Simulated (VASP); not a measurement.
YN, 2 atoms in the cell. It takes space group F-43m (No. 216, cubic). Conventional cell: a = 5.296 Å, b = 5.296 Å, c = 5.296 Å, α = 90.00°, β = 90.00°, γ = 90.00°. Within 3.0 Å of Y (site symmetry -43m) lie 4 N at 2.29 Å. N (site symmetry -43m) has 4 Y at 2.29 Å within 3.0 Å. 

```yaml
Program: VASP 6.6.1
Task: single point
Functional: PBE
Potentials_or_basis: VASP PAW PBE potentials, release 64 (Y_sv, N)
Cutoff: 600 eV
k_mesh: 4 × 4 × 4, shifted
Occupations: gaussian, width 0.1 eV
Spin: no spin polarisation
Dipole_correction: no
Further_INCAR_settings: ALGO = Normal; EDIFF = 1e-06; NBANDS = 15; ISYM = 0
```

Potentials or basis: VASP PAW PBE potentials, release 64 (Y_sv, N).

The run is started by

```console
$ cat potpaw_PBE.64/Y_sv/POTCAR potpaw_PBE.64/N/POTCAR > POTCAR
$ mpirun -np 1 vasp_std > vasp.out
```

Hardware: 1 thread of AMD EPYC 7R43 64-Core Processor (Zen 3) (shared host).

Task: How long does it take, and how much memory?

Result: It took 100 s on 1 thread of AMD EPYC 7R43 64-Core Processor (Zen 3), with other jobs on the host, peak memory 0.22 GiB. Counts: scf iterations 13, k points 128.
